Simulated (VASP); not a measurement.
# K16H (a cell with a defect) in VASP: single point with PBEsol

Aim: the single point of K16H (a cell with a defect) with PBEsol.

Everything below comes from runs of VASP 6.6.1. Logs are shortened: lines on timing, memory, paths and dates and some standing lists are left out, and cuts for length are marked.

## Step 1: The cell of the first run

The cell holds a defect, 17 atoms: a = 10.460 Å, b = 10.460 Å, c = 10.460 Å, α = 90.00°, β = 90.00°, γ = 90.00°.

## Step 2: Single point, PBEsol

INCAR

```
ALGO = Normal
EDIFF = 1E-6
ENCUT = 400
GGA = PS
GGA_COMPAT = F
ISIF = 2
ISMEAR = -1
LASPH = T
LCHARG = F
LREAL = F
LWAVE = F
NBANDS = 86
NELM = 120
PREC = Accurate
SIGMA = 0.1
```

KPOINTS

```
k-points
0
Gamma
  2 2 2
```

POSCAR

```
K16H
1.0
   10.4600000000      0.0000000000      0.0000000000
    0.0000000000     10.4600000000      0.0000000000
    0.0000000000      0.0000000000     10.4600000000
K H
16 1
Direct
    0.0353561134      0.0027936653      0.0000367520
    0.4645773847      0.0027527295      0.0000426754
   -0.0142786179      0.4793841028      0.0000687488
    0.0155525180     -0.0113543021      0.5001899590
    0.2499239837      0.2704618769      0.2641371685
    0.5141319890      0.4793622320      0.0000701740
    0.4842963307     -0.0113349808      0.5001912574
    0.7499275820      0.2310147974      0.2584930065
   -0.0088067653      0.5185896719      0.5001242989
    0.2499736940      0.7468726393      0.2146172965
    0.2499227722      0.2705894912      0.7359603988
    0.5086577223      0.5185758953      0.5001246265
    0.7499222711      0.7612800235      0.2344981604
    0.7499266110      0.2310541760      0.7417319735
    0.2499693525      0.7470042041      0.7855051331
    0.7499207967      0.7612202013      0.7657237119
    0.2498112619      0.8751702765      0.0007272286
```

Potentials or basis: VASP PAW PBE potentials, release 64 (K_sv, H).

Launch:

```console
> cat potpaw_PBE.64/K_sv/POTCAR potpaw_PBE.64/H/POTCAR > POTCAR
> mpirun -np 1 vasp_std > vasp.out
```

OUTCAR:

```text
EDIFF = 1E-6
   ENCUT = 400
   GGA = PS
   ISIF = 2
   ISMEAR = -1
   LASPH = T
   LREAL = F
   NELM = 120
   PREC = Accurate

 ion  position               nearest neighbor table
   1  0.035  0.003  0.000-
   2  0.465  0.003  0.000-
   3  0.986  0.479  0.000-
   4  0.016  0.989  0.500-
   5  0.250  0.270  0.264-
   6  0.514  0.479  0.000-
[... 9 lines left out ...]
  16  0.750  0.761  0.766-
  17  0.250  0.875  0.001-

  LATTYP: Found a simple cubic cell.
 ALAT       =    10.4600000000

  Lattice vectors:

 A1 = (  10.4600000000,   0.0000000000,   0.0000000000)
 A2 = (   0.0000000000,  10.4600000000,   0.0000000000)
 A3 = (   0.0000000000,   0.0000000000,  10.4600000000)

Analysis of symmetry for initial positions (statically):
=====================================================================
 Subroutine PRICEL returns:
 Original cell was already a primitive cell.

 Routine SETGRP: Setting up the symmetry group for a
 simple cubic supercell.

 Subroutine GETGRP returns: Found  1 space group operations
 (whereof  1 operations were pure point group operations)
 out of a pool of 48 trial point group operations.

The static configuration has the point symmetry C_1 .

Analysis of symmetry for dynamics (positions and initial velocities):
=====================================================================
 Subroutine PRICEL returns:
 Original cell was already a primitive cell.

 Routine SETGRP: Setting up the symmetry group for a
 simple cubic supercell.

 Subroutine GETGRP returns: Found  1 space group operations
 (whereof  1 operations were pure point group operations)
 out of a pool of 48 trial point group operations.

The dynamic configuration has the point symmetry C_1 .

 Subroutine INISYM returns: Found  1 space group operations
 (whereof  1 operations are pure point group operations),
 and found     1 'primitive' translations

----------------------------------------------------------------------------------------

                                     Primitive cell

  volume of cell :    1144.4453

  direct lattice vectors                    reciprocal lattice vectors
    10.460000000  0.000000000  0.000000000     0.095602294  0.000000000  0.000000000
     0.000000000 10.460000000  0.000000000     0.000000000  0.095602294  0.000000000
     0.000000000  0.000000000 10.460000000     0.000000000  0.000000000  0.095602294

  length of vectors
    10.460000000 10.460000000 10.460000000     0.095602294  0.095602294  0.095602294

  position of ions in fractional coordinates (direct lattice)
     0.035356113  0.002793665  0.000036752
     0.464577385  0.002752730  0.000042675
     0.985721382  0.479384103  0.000068749
     0.015552518  0.988645698  0.500189959
     0.249923984  0.270461877  0.264137168
     0.514131989  0.479362232  0.000070174
[... 9 lines left out ...]
     0.749920797  0.761220201  0.765723712
     0.249811262  0.875170277  0.000727229

  ion indices of the primitive-cell ions
   primitive index   ion index
                 1           1
                 2           2
                 3           3
                 4           4
                 5           5
                 6           6
[... 9 lines left out ...]
                16          16
                17          17

----------------------------------------------------------------------------------------

 KPOINTS: k-points

Automatic generation of k-mesh.
 Grid dimensions read from file:
 generate k-points for:    2    2    2

 Generating k-lattice:

  Cartesian coordinates                     Fractional coordinates (reciprocal lattice)
     0.047801147  0.000000000  0.000000000     0.500000000  0.000000000  0.000000000
     0.000000000  0.047801147  0.000000000     0.000000000  0.500000000  0.000000000
     0.000000000  0.000000000  0.047801147     0.000000000  0.000000000  0.500000000

  Length of vectors
     0.047801147  0.047801147  0.047801147

  Shift w.r.t. Gamma in fractional coordinates (k-lattice)
     0.000000000  0.000000000  0.000000000

 Subroutine IBZKPT returns following result:
 ===========================================

 Found      8 irreducible k-points:

 Following reciprocal coordinates:
            Coordinates               Weight
  0.000000  0.000000  0.000000      1.000000
  0.500000  0.000000  0.000000      1.000000
  0.000000  0.500000  0.000000      1.000000
  0.000000  0.000000  0.500000      1.000000
  0.500000  0.500000  0.000000      1.000000
  0.000000  0.500000  0.500000      1.000000
  0.500000  0.000000  0.500000      1.000000
  0.500000  0.500000  0.500000      1.000000
   k-points           NKPTS =      8   k-points in BZ     NKDIM =      8   number of bands    NBANDS=     86
   number of dos      NEDOS =    301   number of ions     NIONS =     17
   total plane-waves  NPLWV = 343000
   dimension x,y,z NGX =    70 NGY =   70 NGZ =   70
   dimension x,y,z NGXF=   140 NGYF=  140 NGZF=  140
   ions per type =              16   1
   NGX,Y,Z   is equivalent  to a cutoff of  11.13, 11.13, 11.13 a.u.
   NGXF,Y,Z  is equivalent  to a cutoff of  22.25, 22.25, 22.25 a.u.
 SYSTEM =  unknown system
   PREC   = accura    normal or accurate (medium, high low for compatibility)
   ISTART =      0    job   : 0-new  1-cont  2-samecut
   ICHARG =      2    charge: 1-file 2-atom 10-const
   ISPIN  =      1    spin polarized calculation?
   LNONCOLLINEAR =      F non collinear calculations
   LSORBIT =      F    spin-orbit coupling
   LASPH  =      T    aspherical Exc in radial PAW
   ENCUT  =  400.0 eV  29.40 Ry    5.42 a.u.  17.06 17.06 17.06*2*pi/ulx,y,z
   NELM   =    120;   NELMIN=  2; NELMDL= -5     # of ELM steps
   EDIFF  = 0.1E-05   stopping-criterion for ELM
   LREAL  =      F    real-space projection
   EDIFFG = 0.1E-04   stopping-criterion for IOM
   NSW    =      0    number of steps for IOM
   IBRION =     -1    ionic relax: 0-MD 1-quasi-New 2-CG
   NFREE  =      0    steps in history (QN), initial steepest desc. (CG)
   ISIF   =      2    stress and relaxation
   ISYM   =      2    0-nonsym 1-usesym 2-fastsym
   POTIM  = 0.5000    time-step for ionic-motion
   TEBEG  =    0.0;   TEEND  =   0.0 temperature during run
   PSTRESS=    0.0 pullay stress
   NELECT =     145.0000    total number of electrons
   NUPDOWN=      -1.0000    fix difference up-down
   EMIN   =  10.00;   EMAX   =-10.00  energy-range for DOS
   EFERMI =   0.00;   METHOD = LEGACY
   ISMEAR =    -1;   SIGMA  =   0.10  broadening in eV -4-tet -1-fermi 0-gaus
   EFERMI_NEDOS =   21; number of points for ismear=-14 and -15
   IALGO  =     38    algorithm
   IMIX   =      4    mixing-type and parameters
     AMIX     =   0.40;   BMIX     =  1.00
     AMIX_MAG =   1.60;   BMIX_MAG =  1.00
  volume/ion in A,a.u.               =      67.32       454.30
  Fermi-wavevector in a.u.,A,eV,Ry     =   0.822241  1.553810  9.198631  0.676080
  Thomas-Fermi vector in A             =   1.933541
   LORBIT       =      0    0 simple, 1 ext, 2 COOP (PROOUT), +10 PAW based schemes
   GGA     = PS    functional components
   LHFCALC =     F    Hartree Fock is set to
   AEXX    =    0.0000 exact exchange contribution
   IVDW    =     0    specifies the selected vdW correction
   LEPSILON=     F    determine dielectric tensor
   LRPA    =     F    only Hartree local field effects (RPA)
 non-spin polarized calculation
  energy-cutoff  :      400.00
  volume of cell :     1144.45
 maximum number of plane-waves:     20840
 NGX is ok and might be reduce to    70
   NGX = 35   NGY = 35   NGZ = 35

 number of electron     144.9999971 magnetization

 Free energy of the ion-electron system (eV)
  ---------------------------------------------------
  ext. energy  EPLUGINS =         0.00000000
  ---------------------------------------------------
  free energy    TOTEN  =       -21.49443062 eV

  energy without entropy =      -20.97709022  energy(sigma->0) =      -21.23576042

 E-fermi :  -0.1916     XC(G=0):  -5.7688

 val. band max:       -0.3740841663   @ k =   0.5000   0.5000   0.5000
 cond. band min:      -0.1539062549   @ k =   0.0000   0.5000   0.5000
 fundamental gap:      0.2201779113
 Fermi energy:        -0.1916074774

 k-point     1 :       0.0000    0.0000    0.0000
  band No.  band energies     occupation
      1     -32.1049      2.00000
      2     -32.1032      2.00000
      3     -32.1026      2.00000
      4     -32.1022      2.00000
      5     -32.0953      2.00000
      6     -32.0944      2.00000
[... 76 lines left out ...]
     83       0.6101      0.00066
     84       1.0220      0.00001

 k-point     2 :       0.5000    0.0000    0.0000
  band No.  band energies     occupation
      1     -32.1047      2.00000
      2     -32.1032      2.00000
      3     -32.1032      2.00000
      4     -32.1018      2.00000
      5     -32.0953      2.00000
      6     -32.0943      2.00000
[... 76 lines left out ...]
     83       0.7982      0.00010
     84       0.8013      0.00010

 k-point     3 :       0.0000    0.5000    0.0000
  band No.  band energies     occupation
      1     -32.1049      2.00000
      2     -32.1032      2.00000
      3     -32.1026      2.00000
      4     -32.1022      2.00000
      5     -32.0952      2.00000
      6     -32.0944      2.00000
[... 76 lines left out ...]
     83       0.7895      0.00011
     84       0.7899      0.00011

 k-point     4 :       0.0000    0.0000    0.5000
  band No.  band energies     occupation
      1     -32.1045      2.00000
      2     -32.1038      2.00000
      3     -32.1026      2.00000
      4     -32.1020      2.00000
      5     -32.0953      2.00000
      6     -32.0944      2.00000
[... 76 lines left out ...]
     83       0.7985      0.00010
     84       0.8016      0.00010

 k-point     5 :       0.5000    0.5000    0.0000
  band No.  band energies     occupation
      1     -32.1047      2.00000
      2     -32.1032      2.00000
      3     -32.1032      2.00000
      4     -32.1018      2.00000
      5     -32.0952      2.00000
      6     -32.0943      2.00000
[... 76 lines left out ...]
     83       1.0836      0.00001
     84       1.0937      0.00001

 k-point     6 :       0.0000    0.5000    0.5000
  band No.  band energies     occupation
      1     -32.1045      2.00000
      2     -32.1037      2.00000
      3     -32.1026      2.00000
      4     -32.1020      2.00000
      5     -32.0952      2.00000
      6     -32.0944      2.00000
[... 76 lines left out ...]
     83       1.0836      0.00001
     84       1.0939      0.00001

 k-point     7 :       0.5000    0.0000    0.5000
  band No.  band energies     occupation
      1     -32.1043      2.00000
      2     -32.1037      2.00000
      3     -32.1032      2.00000
      4     -32.1017      2.00000
      5     -32.0954      2.00000
      6     -32.0943      2.00000
[... 76 lines left out ...]
     83       1.0783      0.00001
     84       1.0982      0.00001

 k-point     8 :       0.5000    0.5000    0.5000
  band No.  band energies     occupation
      1     -32.1043      2.00000
      2     -32.1037      2.00000
      3     -32.1032      2.00000
      4     -32.1017      2.00000
      5     -32.0953      2.00000
      6     -32.0943      2.00000
[... 76 lines left out ...]
     83       1.1865      0.00000
     84       1.1904      0.00000
 [bands above 84 left out]

------------------------ aborting loop because EDIFF is reached ----------------------------------------

  FORCE on cell =-STRESS in cart. coord.  units (eV):
  Direction    XX          YY          ZZ          XY          YZ          ZX
  --------------------------------------------------------------------------------------
  -------------------------------------------------------------------------------------
  Total       -0.2556167     -0.0037662     -0.2658107     -0.0021352     -0.0088095      0.0000399
  in kB       -0.3578530     -0.0052726     -0.3721243     -0.0029893     -0.0123330      0.0000559
  external PRESSURE =      -0.2450833 kB  Pullay stress =       0.0000000 kB

 VOLUME and BASIS-vectors are now :
 -----------------------------------------------------------------------------
  energy-cutoff  :      400.00
  volume of cell :     1144.45
      direct lattice vectors                 reciprocal lattice vectors
    10.460000000  0.000000000  0.000000000     0.095602294  0.000000000  0.000000000
     0.000000000 10.460000000  0.000000000     0.000000000  0.095602294  0.000000000
     0.000000000  0.000000000 10.460000000     0.000000000  0.000000000  0.095602294

 POSITION                                       TOTAL-FORCE (eV/Angst)
 -----------------------------------------------------------------------------------
      0.36982      0.02922      0.00038        -0.023597      0.009397      0.000553
      4.85948      0.02879      0.00045         0.021751      0.008829      0.000536
     10.31065      5.01436      0.00072        -0.001344      0.001008      0.000032
      0.16268     10.34123      5.23199        -0.000921     -0.002372     -0.000150
      2.61420      2.82903      2.76287         0.000031     -0.001019      0.001586
      5.37782      5.01413      0.00073         0.001422      0.000929      0.000016
[... 9 lines left out ...]
      7.84417      7.96236      8.00947         0.000017      0.002242     -0.000978
      2.61303      9.15428      0.00761         0.001928     -0.002629     -0.008247
 -----------------------------------------------------------------------------------
    total drift:                               -0.000152      0.000373      0.000225

  FREE ENERGIE OF THE ION-ELECTRON SYSTEM (eV)
  ---------------------------------------------------
  free  energy   TOTEN  =       -21.4944306232 eV

  energy  without entropy=      -20.9770902210  energy(sigma->0) =      -21.23576042
```

It took 11 min on 1 thread of Intel Xeon Platinum 8375C at 2.90GHz (Ice Lake), shared host; peak memory 0.87 GiB.

What came out:

```
Free energy            : -21.4944 eV
Pressure               : 0.0 GPa
Largest force          : 0.027 eV/Å
Band gap on the k mesh : zero (an odd number of electrons rules out a gap without spin polarisation)
```

Forces in eV/Å, atoms in the order of the input:
```
K   -0.024  0.009  0.001
K    0.022  0.009  0.001
K   -0.001  0.001  0.000
K   -0.001 -0.002  0.000
K    0.000 -0.001  0.002
K    0.001  0.001  0.000
K    0.001 -0.002  0.000
K    0.000  0.003  0.009
K   -0.008 -0.003  0.000
K    0.000 -0.009  0.026
K    0.000 -0.001 -0.001
K    0.008 -0.003  0.000
K    0.000  0.002  0.001
K    0.000  0.003 -0.009
K    0.000 -0.006 -0.018
K    0.000  0.002 -0.001
H    0.002 -0.003 -0.008
```

Levels at points of the mesh, in eV from the Fermi level:
```tsv
k point	band 69	band 70	band 71	band 72	band 73	band 74	band 75	band 76
(0.00, 0.00, 0.00)	-0.61	-0.61	-0.57	-0.20	0.53	0.53	0.55	0.56
(0.50, 0.00, 0.00)	-0.29	-0.27	-0.27	-0.27	-0.25	-0.23	0.18	0.89
(0.00, 0.50, 0.00)	-0.28	-0.28	-0.27	-0.26	-0.26	-0.24	0.26	0.91
(0.00, 0.00, 0.50)	-0.29	-0.27	-0.27	-0.27	-0.25	-0.23	0.18	0.89
(0.50, 0.50, 0.00)	-0.90	0.04	0.04	0.05	0.06	0.08	0.09	0.10
(0.00, 0.50, 0.50)	-0.90	0.04	0.04	0.05	0.06	0.08	0.09	0.10
(0.50, 0.00, 0.50)	-0.95	0.06	0.06	0.06	0.06	0.08	0.08	0.08
(0.50, 0.50, 0.50)	-0.97	-0.94	-0.93	-0.93	-0.18	1.26	1.30	1.34
```

Caveat: the PAW data sets were made with another functional, which shifts forces and pressure a little.
